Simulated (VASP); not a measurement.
Write the native input for VASP 6.6.1 that does the following.

* Task: single point
* Functional: HSE06
* Potentials or basis: VASP PAW PBE potentials, release 64 (Li_sv, F)
* Cutoff: 520 eV
* k mesh: 8 × 8 × 8
* Occupations: gaussian, width 0.02 eV
* Spin: no spin polarisation
* Dipole correction: no
* Grid for exact exchange (PRECFOCK): Normal
* Further INCAR settings: ALGO = Normal; EDIFF = 1e-06; NBANDS = 12
* Share of exact exchange: 0.25
* Screening parameter: 0.2079 1/Å

Crystal: LiF.

```
Li F
1.0
     0.00000    2.03430    2.03430
     2.03430    0.00000    2.03430
     2.03430    2.03430    0.00000
Li F
1 1
Direct
  0.50000 0.50000 0.50000
  0.00000 0.00000 0.00000
```

These files were run (other wordings do the same):

POSCAR

```
LiF
1.0
    0.0000000000      2.0343030395      2.0343030395
    2.0343030395      0.0000000000      2.0343030395
    2.0343030395      2.0343030395      0.0000000000
Li F
1 1
Direct
    0.5000000000      0.5000000000      0.5000000000
    0.0000000000      0.0000000000      0.0000000000
```

INCAR.step1

```
PREC = Accurate
ENCUT = 520
EDIFF = 1E-5
ISMEAR = 0
SIGMA = 0.02
LREAL = False
LASPH = True
NELM = 60
ALGO = Normal
ISIF = 2
LWAVE = True
LCHARG = False
NBANDS = 12
GGA = PE
```

INCAR.step2

```
PREC = Accurate
ENCUT = 520
EDIFF = 1E-6
ISMEAR = 0
SIGMA = 0.02
LREAL = False
LASPH = True
NELM = 60
ALGO = Normal
ISIF = 2
LWAVE = False
LCHARG = False
GGA = PE
LHFCALC = True
HFSCREEN = 0.2079
PRECFOCK = Normal
NBANDS = 12
ISTART = 1
```

KPOINTS

```
Automatic mesh
0
Gamma
  8 8 8
```

Potentials or basis: VASP PAW PBE potentials, release 64 (Li_sv, F).

Launch:

```sh
$ cat potpaw_PBE.64/Li_sv/POTCAR potpaw_PBE.64/F/POTCAR > POTCAR
$ cp INCAR.step1 INCAR
$ mpirun -np 1 vasp_std > vasp.out
$ cp INCAR.step2 INCAR
$ mpirun -np 1 vasp_std > vasp.out
```

It gave:

The band gap on the k mesh is 11.10 eV.

Wall time 56 min on 1 thread of Intel Xeon 8259CL, with other jobs on the host, peak memory 0.25 GiB.
